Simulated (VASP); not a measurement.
**Al2Ag2N: single point with PBEsol**

Al2Ag2N, a slab with vacuum:

```
CELL_PARAMETERS angstrom
2.92639 0.00000 0.00000
-1.46319 2.53433 0.00000
0.00000 0.00000 21.64140
ATOMIC_POSITIONS crystal
Al 0.00000 0.00000 0.39340
Al 0.00000 0.00000 0.59799
Ag 0.66667 0.33333 0.29111
Ag 0.66667 0.33333 0.49570
N 0.00000 0.00000 0.70889
```

| Quantity | Value |
| --- | --- |
| Program | VASP 6.6.1 |
| Task | single point |
| Functional | PBEsol |
| Potentials or basis | VASP PAW PBE potentials, release 64 (Al, Ag, N) |
| Cutoff | 520 eV |
| k mesh | 7 × 7 × 1 |
| Occupations | fermi-dirac, width 0.1 eV |
| Spin | no spin polarisation |

```json
{
  "Largest force": "2.595 eV/Å",
  "Band gap on the k mesh": "zero (an odd number of electrons rules out a gap without spin polarisation)"
}
```

Forces on the atoms (eV/Å):
```
Al   0.000  0.000 -0.272
Al   0.000  0.000  2.526
Ag   0.000  0.000  0.276
Ag   0.000  0.000  0.066
N    0.000  0.000 -2.595
```

Levels at points of the mesh, in eV from the Fermi level:
```
           k point  band 13  band 14  band 15  band 16  band 17  band 18  band 19  band 20
(0.00, 0.00, 0.00)    -3.95    -3.95    -3.08    -1.38     0.42     1.22     1.22     3.49
```

Run time: 81 s on 1 thread of Intel Xeon 8481C, with other jobs on the host, peak memory 0.3 GiB.

Caveat: the PAW data sets were made with another functional, which shifts forces and pressure a little.
